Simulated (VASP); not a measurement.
Set up this calculation in VASP 6.6.1, as the native input.

* Task: single point
* Functional: PBE
* Potentials or basis: VASP PAW PBE potentials, release 64 (Li_sv)
* Cutoff: 520 eV
* k mesh: 12 × 12 × 12
* Occupations: fermi-dirac, width 0.05 eV
* Spin: no spin polarisation
* Dipole correction: no
* Further INCAR settings: ALGO = Normal; EDIFF = 1e-06; NBANDS = 12

The structure of Li lies in POSCAR:

```
Li
1.0
    1.5709026077      0.9069610434      7.6881575040
   -1.5709026077      0.9069610434      7.6881575040
    0.0000000000     -1.8139220869      7.6881575040
Li
3
Direct
    0.0000000000      0.0000000000      0.0000000000
    0.2220000000      0.2220000000      0.2220000000
    0.7780000000      0.7780000000      0.7780000000
```

The input as run:

INCAR

```
SYSTEM = Li
PREC = Accurate ; ENCUT = 520
EDIFF = 1E-6 ; ISMEAR = -1
SIGMA = 0.05 ; LREAL = .FALSE.
LASPH = .TRUE. ; NELM = 60
ALGO = Normal ; ISIF = 2
LWAVE = .FALSE. ; LCHARG = .TRUE.
GGA = PE ; LELF = .TRUE.
LVHAR = .TRUE. ; NBANDS = 12
```

KPOINTS

```
Automatic mesh
0
G
  12 12 12
  0 0 0
```

Potentials or basis: VASP PAW PBE potentials, release 64 (Li_sv).

Command:

```bash
$ cat potpaw_PBE.64/Li_sv/POTCAR > POTCAR
$ mpirun -np 1 vasp_std > vasp.out
```

It gave:

- Largest force: 0.008 eV/Å
- Band gap on the k mesh: zero (an odd number of electrons rules out a gap without spin polarisation)

It took 18 min on 1 thread of Intel Xeon 8259CL, with other jobs on the host, peak memory 0.5 GiB.
